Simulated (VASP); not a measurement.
Here is a VASP 6.6.1 calculation.

File POSCAR:

```
Na2IF
1.0
    1.9577025870      1.1302801156      6.2818793209
   -1.9577025870      1.1302801156      6.2818793209
    0.0000000000     -2.2605602312      6.2818793209
F I Na
1 1 2
Direct
    1.0000000000      0.0000000000      0.0000000000
    0.5000000000      0.5000000000      0.5000000000
    0.2727987692      0.2727987692      0.2727987692
    0.7272012308      0.7272012308      0.7272012308
```

The input INCAR.step1:

```
SYSTEM = Na2IF
  ALGO = Normal
  EDIFF = 1E-4
  ENCUT = 520
  GGA = PE
  ISMEAR = 0
  LASPH = .TRUE.
  LCHARG = .FALSE.
  LREAL = .FALSE.
  LWAVE = .TRUE.
  NBANDS = 22
  NELM = 80
  PREC = Accurate
  SIGMA = 0.01
```

Contents of INCAR.step2:

```
SYSTEM = Na2IF
  ALGO = Normal
  EDIFF = 1E-6
  ENCUT = 520
  ISIF = 2
  ISMEAR = 0
  ISTART = 1
  LASPH = .TRUE.
  LCHARG = .TRUE.
  LELF = .TRUE.
  LMIXTAU = .TRUE.
  LREAL = .FALSE.
  LVHAR = .TRUE.
  LWAVE = .FALSE.
  METAGGA = R2SCAN
  NBANDS = 22
  NELM = 80
  PREC = Accurate
  SIGMA = 0.01
```

The input KPOINTS:

```
k-points
0
G
  6 6 6
  0 0 0
```

Potentials or basis: VASP PAW PBE potentials, release 64 (F, I, Na_pv).

Launch:

```sh
$ cat potpaw_PBE.64/F/POTCAR potpaw_PBE.64/I/POTCAR potpaw_PBE.64/Na_pv/POTCAR > POTCAR
$ cp INCAR.step1 INCAR
$ mpirun -np 1 vasp_std > vasp.out
$ cp INCAR.step2 INCAR
$ mpirun -np 1 vasp_std > vasp.out
```

(1) Estimate the band gap on the k mesh.

(2) Estimate the pressure.

## Answers

(1) 2.53 eV.

(2) 1.7 GPa.

Caveat: the PAW data sets were made with another functional, which shifts forces and pressure a little; spin-orbit coupling is left out, which moves the levels of the heavy elements.

Timing: the r2SCAN single point behind this (4 atoms in its input) needed 18 min of wall time on one MPI rank of Intel Xeon 8259CL. The host was shared with other jobs, which can slow a run.
